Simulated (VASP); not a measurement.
# SiC (Pmn2_1) in VASP: a series of runs

Runs on SiC. Level: r2SCAN. Tasks: single point.

Everything below comes from runs of VASP 6.6.1. Logs are shortened: lines on timing, memory, paths and dates and some standing lists are left out, and cuts for length are marked.

### Step 1. The cell of the first run

The structure is orthorhombic, space group Pmn2_1 (No. 31). The conventional cell has a = 3.075 Å, b = 12.224 Å, c = 4.348 Å, α = 90.00°, β = 90.00°, γ = 90.00°. Within 2.5 Å of Si (site symmetry m) lie 3 C at 1.88 Å. Within 2.5 Å of Si (site symmetry m) lie 4 C at 1.88 Å. Si (site symmetry m) has 4 C at 1.88 Å within 2.5 Å. C (site symmetry m) has 4 Si at 1.88 Å within 2.5 Å. Within 2.5 Å of C (site symmetry m) lie 4 Si at 1.88 Å. Within 2.5 Å of C (site symmetry m) lie 3 Si at 1.88 Å.

### Step 2. Single point, r2SCAN (the distance across one plane changed)

POSCAR

```
SiC
1.0
    4.3480000000      0.0000000000      0.0000000000
    0.0000000000      2.1740000000     -2.1740000000
    0.0000000000      8.6433203436      8.6433203436
Si C
6 6
Direct
    0.0000000000      0.0000000000      0.6916776265
    0.5000000000      0.5000000000      0.0628683513
    0.0000000000      0.0000000000      0.1886302064
    0.5000000000      0.5000000000      0.3143920614
    0.0000000000      0.0000000000      0.4401539164
    0.5000000000      0.5000000000      0.5659157714
    0.7500000000      0.0000000000      0.3143920614
    0.2500000000      0.5000000000      0.4401539164
    0.7500000000      0.0000000000      0.5659157714
    0.2500000000      0.5000000000      0.6916776265
    0.7500000000      0.0000000000      0.0628683513
    0.2500000000      0.5000000000      0.1886302064
```

INCAR.step1

```
SYSTEM = SiC
ALGO     = Normal         ! electronic algorithm
EDIFF    = 1E-4           ! SCF threshold, eV
ENCUT    = 520            ! plane-wave cutoff, eV
GGA      = PE             ! functional
ISMEAR   = 0              ! smearing method
LASPH    = .True.         ! aspherical terms in the spheres
LCHARG   = .False.        ! write CHGCAR
LREAL    = .False.        ! projectors in reciprocal space
LWAVE    = .True.         ! write WAVECAR
NBANDS   = 36             ! bands
NELM     = 80             ! most SCF steps
PREC     = Accurate       ! precision mode
SIGMA    = 0.05           ! smearing width, eV
```

INCAR.step2

```
SYSTEM = SiC
ALGO     = Normal         ! electronic algorithm
EDIFF    = 1E-6           ! SCF threshold, eV
ENCUT    = 520            ! plane-wave cutoff, eV
ISIF     = 2              ! what is computed and relaxed
ISMEAR   = 0              ! smearing method
ISTART   = 1            
LASPH    = .True.         ! aspherical terms in the spheres
LCHARG   = .True.         ! write CHGCAR
LELF     = .True.         ! ELF
LMIXTAU  = .True.       
LREAL    = .False.        ! projectors in reciprocal space
LVHAR    = .True.       
LWAVE    = .False.        ! write WAVECAR
METAGGA  = R2SCAN         ! meta-GGA
NBANDS   = 36             ! bands
NELM     = 80             ! most SCF steps
PREC     = Accurate       ! precision mode
SIGMA    = 0.05           ! smearing width, eV
```

KPOINTS

```
k-points
0
Gamma
  6 9 3
  0 0 0
```

Potentials or basis: VASP PAW PBE potentials, release 64 (Si, C).

Command:

```bash
$ cat potpaw_PBE.64/Si/POTCAR potpaw_PBE.64/C/POTCAR > POTCAR
$ cp INCAR.step1 INCAR
$ mpirun -np 1 vasp_std > vasp.out
$ cp INCAR.step2 INCAR
$ mpirun -np 1 vasp_std > vasp.out
```

OUTCAR:

```text
SYSTEM = SiC
   EDIFF = 1E-6
   ENCUT = 520
   ISIF = 2
   ISMEAR = 0
   ISTART = 1
   LASPH = .True.
   LREAL = .False.
   METAGGA = R2SCAN
   NELM = 80
   PREC = Accurate

 ion  position               nearest neighbor table
   1  0.000  0.000  0.692-  10 1.88  10 1.88   9 1.88   6 3.07   6 3.07   6 3.07   6 3.07   5 3.07

   2  0.500  0.500  0.063-  11 1.88  11 1.88  12 1.88   3 3.07   3 3.07   3 3.07   3 3.07   4 3.07

   3  0.000  0.000  0.189-   7 1.88  12 1.88  12 1.88  11 1.88   5 3.07   4 3.07   4 3.07   4 3.07
                             4 3.07   2 3.07   2 3.07   2 3.07   2 3.07
   4  0.500  0.500  0.314-   8 1.88  12 1.88   7 1.88   7 1.88   6 3.07   5 3.07   3 3.07   5 3.07
                             3 3.07   3 3.07   5 3.07   3 3.07   5 3.07   2 3.07
   5  0.000  0.000  0.440-   7 1.88   9 1.88   8 1.88   8 1.88   3 3.07   4 3.07   4 3.07   6 3.07
                             6 3.07   4 3.07   6 3.07   4 3.07   6 3.07   1 3.07
   6  0.500  0.500  0.566-   8 1.88   9 1.88   9 1.88  10 1.88   4 3.07   5 3.07   5 3.07   5 3.07
                             5 3.07   1 3.07   1 3.07   1 3.07   1 3.07
   7  0.750  0.000  0.314-   3 1.88   5 1.88   4 1.88   4 1.88
   8  0.250  0.500  0.440-   4 1.88   6 1.88   5 1.88   5 1.88
   9  0.750  0.000  0.566-   5 1.88   6 1.88   6 1.88   1 1.88
  10  0.250  0.500  0.692-   1 1.88   1 1.88   6 1.88
  11  0.750  0.000  0.063-   2 1.88   2 1.88   3 1.88
  12  0.250  0.500  0.189-   4 1.88   3 1.88   3 1.88   2 1.88

  LATTYP: Found a simple orthorhombic cell.
 ALAT       =     3.0745002846
 B/A-ratio  =     1.4142135624
 C/A-ratio  =     3.9757683273

  Lattice vectors:

 A1 = (   0.0000000000,  -2.1740000000,   2.1740000000)
 A2 = (   4.3480000000,   0.0000000000,   0.0000000000)
 A3 = (   0.0000000000,   8.6433203436,   8.6433203436)

Analysis of symmetry for initial positions (statically):
=====================================================================
 Subroutine PRICEL returns:
 Original cell was already a primitive cell.

 Routine SETGRP: Setting up the symmetry group for a
 simple orthorhombic supercell.

 Subroutine GETGRP returns: Found  4 space group operations
 (whereof  2 operations were pure point group operations)
 out of a pool of  8 trial point group operations.

The static configuration has the point symmetry C_1h.
 The point group associated with its full space group is C_2v.

Analysis of symmetry for dynamics (positions and initial velocities):
=====================================================================
 Subroutine PRICEL returns:
 Original cell was already a primitive cell.

 Routine SETGRP: Setting up the symmetry group for a
 simple orthorhombic supercell.

 Subroutine GETGRP returns: Found  4 space group operations
 (whereof  2 operations were pure point group operations)
 out of a pool of  8 trial point group operations.

The dynamic configuration has the point symmetry C_1h.
 The point group associated with its full space group is C_2v.

 Subroutine INISYM returns: Found  4 space group operations
 (whereof  2 operations are pure point group operations),
 and found     1 'primitive' translations

----------------------------------------------------------------------------------------

                                     Primitive cell

  volume of cell :     163.4029

  direct lattice vectors                    reciprocal lattice vectors
     4.348000000  0.000000000  0.000000000     0.229990800  0.000000000  0.000000000
     0.000000000  2.174000000 -2.174000000     0.000000000  0.229990800 -0.229990800
     0.000000000  8.643320344  8.643320344     0.000000000  0.057848139  0.057848139

  length of vectors
     4.348000000  3.074500285 12.223500854     0.229990800  0.325256109  0.081809623

  position of ions in fractional coordinates (direct lattice)
     0.000000000  0.000000000  0.691677627
     0.500000000  0.500000000  0.062868351
     0.000000000  0.000000000  0.188630206
     0.500000000  0.500000000  0.314392061
     0.000000000  0.000000000  0.440153916
     0.500000000  0.500000000  0.565915771
     0.750000000  0.000000000  0.314392061
     0.250000000  0.500000000  0.440153916
     0.750000000  0.000000000  0.565915771
     0.250000000  0.500000000  0.691677627
     0.750000000  0.000000000  0.062868351
     0.250000000  0.500000000  0.188630206

  ion indices of the primitive-cell ions
   primitive index   ion index
                 1           1
                 2           2
                 3           3
                 4           4
                 5           5
                 6           6
                 7           7
                 8           8
                 9           9
                10          10
                11          11
                12          12

----------------------------------------------------------------------------------------

 KPOINTS: k-points

Automatic generation of k-mesh.
 Grid dimensions read from file:
 generate k-points for:    6    9    3

 Generating k-lattice:

  Cartesian coordinates                     Fractional coordinates (reciprocal lattice)
     0.038331800  0.000000000  0.000000000     0.166666667  0.000000000  0.000000000
     0.000000000  0.025554533 -0.025554533     0.000000000  0.111111111  0.000000000
     0.000000000  0.019282713  0.019282713     0.000000000  0.000000000  0.333333333

  Length of vectors
     0.038331800  0.036139568  0.027269874

  Shift w.r.t. Gamma in fractional coordinates (k-lattice)
     0.000000000  0.000000000  0.000000000

 Subroutine IBZKPT returns following result:
 ===========================================

 Found     40 irreducible k-points:

 Following reciprocal coordinates:
            Coordinates               Weight
  0.000000  0.000000  0.000000      1.000000
  0.166667  0.000000  0.000000      2.000000
  0.333333  0.000000  0.000000      2.000000
  0.500000  0.000000  0.000000      1.000000
  0.000000  0.111111  0.000000      2.000000
  0.166667  0.111111  0.000000      4.000000
[... 16 lines left out ...]
  0.333333  0.000000  0.333333      4.000000
  0.500000  0.000000  0.333333      2.000000
 [... further k-points ...]
   k-points           NKPTS =     40   k-points in BZ     NKDIM =     40   number of bands    NBANDS=     36
   number of dos      NEDOS =    301   number of ions     NIONS =     12
   total plane-waves  NPLWV =  73728
   dimension x,y,z NGX =    32 NGY =   24 NGZ =   96
   dimension x,y,z NGXF=    64 NGYF=   48 NGZF=  192
   ions per type =               6   6
   NGX,Y,Z   is equivalent  to a cutoff of  12.24, 12.98, 13.06 a.u.
   NGXF,Y,Z  is equivalent  to a cutoff of  24.47, 25.95, 26.11 a.u.
 SYSTEM =  SiC
   PREC   = accura    normal or accurate (medium, high low for compatibility)
   ISTART =      1    job   : 0-new  1-cont  2-samecut
   ICHARG =      0    charge: 1-file 2-atom 10-const
   ISPIN  =      1    spin polarized calculation?
   LNONCOLLINEAR =      F non collinear calculations
   LSORBIT =      F    spin-orbit coupling
   LASPH  =      T    aspherical Exc in radial PAW
   ENCUT  =  520.0 eV  38.22 Ry    6.18 a.u.   8.08  5.72 22.73*2*pi/ulx,y,z
   NELM   =     80;   NELMIN=  2; NELMDL=  0     # of ELM steps
   EDIFF  = 0.1E-05   stopping-criterion for ELM
   LREAL  =      F    real-space projection
   EDIFFG = 0.1E-04   stopping-criterion for IOM
   NSW    =      0    number of steps for IOM
   IBRION =     -1    ionic relax: 0-MD 1-quasi-New 2-CG
   NFREE  =      0    steps in history (QN), initial steepest desc. (CG)
   ISIF   =      2    stress and relaxation
   ISYM   =      2    0-nonsym 1-usesym 2-fastsym
   POTIM  = 0.5000    time-step for ionic-motion
   TEBEG  =    0.0;   TEEND  =   0.0 temperature during run
   PSTRESS=    0.0 pullay stress
   NELECT =      48.0000    total number of electrons
   NUPDOWN=      -1.0000    fix difference up-down
   EMIN   =  10.00;   EMAX   =-10.00  energy-range for DOS
   EFERMI =   0.00;   METHOD = LEGACY
   ISMEAR =     0;   SIGMA  =   0.05  broadening in eV -4-tet -1-fermi 0-gaus
   EFERMI_NEDOS =   21; number of points for ismear=-14 and -15
   IALGO  =     38    algorithm
   IMIX   =      4    mixing-type and parameters
     AMIX     =   0.40;   BMIX     =  1.00
     AMIX_MAG =   1.60;   BMIX_MAG =  1.00
  volume/ion in A,a.u.               =      13.62        91.89
  Fermi-wavevector in a.u.,A,eV,Ry     =   1.088267  2.056526 16.113713  1.184324
  Thomas-Fermi vector in A             =   2.224444
   LORBIT       =      0    0 simple, 1 ext, 2 COOP (PROOUT), +10 PAW based schemes
   METAGGA = R2SCAN    functional components
   LHFCALC =     F    Hartree Fock is set to
   AEXX    =    0.0000 exact exchange contribution
   IVDW    =     0    specifies the selected vdW correction
   LEPSILON=     F    determine dielectric tensor
   LRPA    =     F    only Hartree local field effects (RPA)
 non-spin polarized calculation
 Gauss-broadening in eV      SIGMA  =   0.05
  energy-cutoff  :      520.00
  volume of cell :      163.40
 maximum number of plane-waves:      4444
   NGX = 17   NGY = 11   NGZ = 45

 number of electron      48.0000002 magnetization

 Free energy of the ion-electron system (eV)
  ---------------------------------------------------
  ext. energy  EPLUGINS =         0.00000000
  ---------------------------------------------------
  free energy    TOTEN  =      -109.30062315 eV

  energy without entropy =     -109.30062315  energy(sigma->0) =     -109.30062315

 E-fermi :   5.4458     XC(G=0): -10.1826

 val. band max:        5.2143666986   @ k =   0.5000   0.4444   0.0000
 cond. band min:       5.6929719437   @ k =   0.0000   0.4444   0.3333
 fundamental gap:      0.4786052451
 Fermi energy:         5.4457774363

 k-point     1 :       0.0000    0.0000    0.0000
  band No.  band energies     occupation
      1     -11.3499      2.00000
      2     -10.3171      2.00000
      3      -8.8402      2.00000
      4      -7.2157      2.00000
      5      -6.3453      2.00000
      6      -6.2432      2.00000
[... 925 lines left out ...]
     35      12.7077      0.00000
     36      12.7077      0.00000

 [... further k-points ...]

------------------------ aborting loop because EDIFF is reached ----------------------------------------

  FORCE on cell =-STRESS in cart. coord.  units (eV):
  Direction    XX          YY          ZZ          XY          YZ          ZX
  --------------------------------------------------------------------------------------
  -------------------------------------------------------------------------------------
  Total       -6.3699119     -3.4435946     -3.4435946      0.0000000     -0.8470762      0.0000000
  in kB      -62.4574613    -33.7647023    -33.7647023      0.0000000     -8.3056450      0.0000000
  external PRESSURE =     -43.3289553 kB  Pullay stress =       0.0000000 kB

 VOLUME and BASIS-vectors are now :
 -----------------------------------------------------------------------------
  energy-cutoff  :      520.00
  volume of cell :      163.40
      direct lattice vectors                 reciprocal lattice vectors
     4.348000000  0.000000000  0.000000000     0.229990800  0.000000000  0.000000000
     0.000000000  2.174000000 -2.174000000     0.000000000  0.229990800 -0.229990800
     0.000000000  8.643320344  8.643320344     0.000000000  0.057848139  0.057848139

 POSITION                                       TOTAL-FORCE (eV/Angst)
 -----------------------------------------------------------------------------------
      0.00000      5.97839      5.97839         3.183188     -1.262160     -1.262160
      2.17400      1.63039     -0.54361         3.183188      1.262160      1.262160
      0.00000      1.63039      1.63039        -0.369804     -0.736717     -0.736717
      2.17400      3.80439      1.63039         0.349569      0.014116      0.014116
      0.00000      3.80439      3.80439         0.349569     -0.014116     -0.014116
      2.17400      5.97839      3.80439        -0.369804      0.736717      0.736717
      3.26100      2.71739      2.71739        -0.109039      0.212826      0.212826
      1.08700      4.89139      2.71739        -0.109039     -0.212826     -0.212826
      3.26100      4.89139      4.89139        -0.996878      0.370273      0.370273
      1.08700      7.06539      4.89139        -2.057035      0.437215      0.437215
      3.26100      0.54339      0.54339        -2.057035     -0.437215     -0.437215
      1.08700      2.71739      0.54339        -0.996878     -0.370273     -0.370273
 -----------------------------------------------------------------------------------
    total drift:                               -0.000330      0.000013      0.000013

  FREE ENERGIE OF THE ION-ELECTRON SYSTEM (eV)
  ---------------------------------------------------
  free  energy   TOTEN  =      -109.3006231461 eV

  energy  without entropy=     -109.3006231461  energy(sigma->0) =     -109.30062315
```

Wall time 7.9 min (1 thread of AMD EPYC 9R45 (Zen 5), shared host); peak memory 0.35 GiB.

What came out:

```
Free energy            : -109.3006 eV
Pressure               : -4.3 GPa
Largest force          : 3.649 eV/Å
Band gap on the k mesh : 0.48 eV (least direct gap 0.55 eV)
```

Forces on the atoms (eV/Å):
```
Si   3.183 -1.262 -1.262
Si   3.183  1.262  1.262
Si  -0.370 -0.737 -0.737
Si   0.350  0.014  0.014
Si   0.350 -0.014 -0.014
Si  -0.370  0.737  0.737
C   -0.109  0.213  0.213
C   -0.109 -0.213 -0.213
C   -0.997  0.370  0.370
C   -2.057  0.437  0.437
C   -2.057 -0.437 -0.437
C   -0.997 -0.370 -0.370
```

Stress tensor (GPa, compression positive):
```
-6.25  0.00  0.00
 0.00 -3.38 -0.83
 0.00 -0.83 -3.38
```

Levels at points of the mesh, in eV from the valence-band top:
```csv
k point,band 21,band 22,band 23,band 24,band 25,band 26,band 27,band 28
"(0.00, 0.00, 0.00)",-0.61,-0.53,-0.52,-0.30,1.35,1.67,2.28,3.40
"(0.50, 0.00, 0.00)",-1.19,-1.19,-0.40,-0.40,0.95,0.95,4.77,4.77
```

Caveat: the cell differs from its parent crystal (the distance across one plane changed); the cell stands under tension; semilocal functionals underestimate gaps, and a narrow one can read as zero; the PAW data sets were made with another functional, which shifts forces and pressure a little. A k mesh can miss the band edges.

(Part 1 of 2 ends here.)
